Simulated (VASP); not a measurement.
Here is a VASP 6.6.1 calculation.

Contents of POSCAR:

```
Al
1.0
   -1.5642436705      1.5642436705      1.5642436705
    1.5642436705     -1.5642436705      1.5642436705
    1.5642436705      1.5642436705     -1.5642436705
Al
1
Direct
    0.0000000000      0.0000000000      0.0000000000
```

The input INCAR.step1:

```
ALGO = Normal ; EDIFF = 1E-7
EDIFFG = -0.002 ; ENCUT = 620
GGA = CA ; GGA_COMPAT = F
IBRION = 2 ; ISIF = 3
ISMEAR = -1 ; LASPH = T
LCHARG = F ; LREAL = F
LWAVE = F ; NELM = 120
NELMIN = 4 ; NSW = 80
POTIM = 0.5 ; PREC = Accurate
SIGMA = 0.02
```

The input INCAR.step4:

```
ALGO = Normal ; EDIFF = 1E-7
ENCUT = 620 ; GGA = CA
GGA_COMPAT = F ; ISIF = 2
ISMEAR = -1 ; LASPH = T
LCHARG = F ; LREAL = F
LWAVE = F ; NELM = 120
PREC = Accurate ; SIGMA = 0.02
```

KPOINTS

```
Automatic mesh
0
Gamma
  16 16 16
  0 0 0
```

Potentials or basis: VASP PAW LDA potentials, release 64 (Al).

Run with:

```bash
$ cat potpaw_LDA.64/Al/POTCAR > POTCAR
$ cp INCAR.step1 INCAR
$ cp POSCAR.step1 POSCAR
$ mpirun -np 1 vasp_std > vasp.out
$ cp CONTCAR POSCAR
$ mpirun -np 1 vasp_std > vasp.out
$ cp CONTCAR POSCAR
$ mpirun -np 1 vasp_std > vasp.out
$ cp CONTCAR POSCAR
$ cp INCAR.step4 INCAR
$ mpirun -np 1 vasp_std > vasp.out
```

Predict the band gap on the k mesh.

zero (an odd number of electrons rules out a gap without spin polarisation).

Predict the space group after relaxing (to 0.1 Å).

Im-3m (No. 229).

Predict the relaxed cell.

a = 2.762 Å, b = 2.762 Å, c = 2.762 Å, α = 109.47°, β = 109.47°, γ = 109.47°.

Estimate the relaxed volume.

16.22 Å³/atom.

Final structure:
```
Al
1.0
    -1.59463    1.59463    1.59463
     1.59463   -1.59463    1.59463
     1.59463    1.59463   -1.59463
Al
1
Direct
  0.00000 0.00000 0.00000
```

Timing: the LDA cell relaxation behind this took 93 s of wall time on one MPI rank of AMD EPYC 7R43 (Zen 3). The host was shared with other jobs.
